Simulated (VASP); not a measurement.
Wanted: the native input for a VASP 6.6.1 run.

```yaml
Task: single point
Functional: RPBE
Potentials_or_basis: VASP PAW PBE potentials, release 64 (Co)
Cutoff: 600 eV
k_mesh: 17 × 17 × 17
Occupations: fermi-dirac, width 0.1 eV
Spin: no spin polarisation
Dipole_correction: no
Further_INCAR_settings: ALGO = Normal; EDIFF = 1e-06; NBANDS = 10
```

The structure of Co lies in POSCAR:

```
Co
1.0
    0.0000000000      1.6700795868      1.6700795868
    1.6700795868      0.0000000000      1.6700795868
    1.6700795868      1.6700795868      0.0000000000
Co
1
Direct
    0.0000000000      0.0000000000      0.0000000000
```

This cell differs from its parent crystal: volume scaled by 0.88.

The input as run:

INCAR

```
SYSTEM = Co
PREC = Accurate
ENCUT = 600
EDIFF = 1E-6
ISMEAR = -1
SIGMA = 0.1
LREAL = .FALSE.
LASPH = .TRUE.
NELM = 120
ALGO = Normal
ISIF = 2
LWAVE = .FALSE.
LCHARG = .FALSE.
GGA = RP
NBANDS = 10
GGA_COMPAT = .FALSE.
```

KPOINTS

```
Automatic mesh
0
G
  17 17 17
  0 0 0
```

Potentials or basis: VASP PAW PBE potentials, release 64 (Co).

Command:

```console
$ cat potpaw_PBE.64/Co/POTCAR > POTCAR
$ mpirun -np 1 vasp_std > vasp.out
```

It gave:

| Property | Result |
| --- | --- |
| Pressure | 38.6 GPa |

Caveat: the PAW data sets were made with another functional, which shifts forces and pressure a little; the run has no spin polarisation.

Wall time 20 s on 1 thread of Intel Xeon 8259CL, with other jobs on the host, peak memory 0.14 GiB.
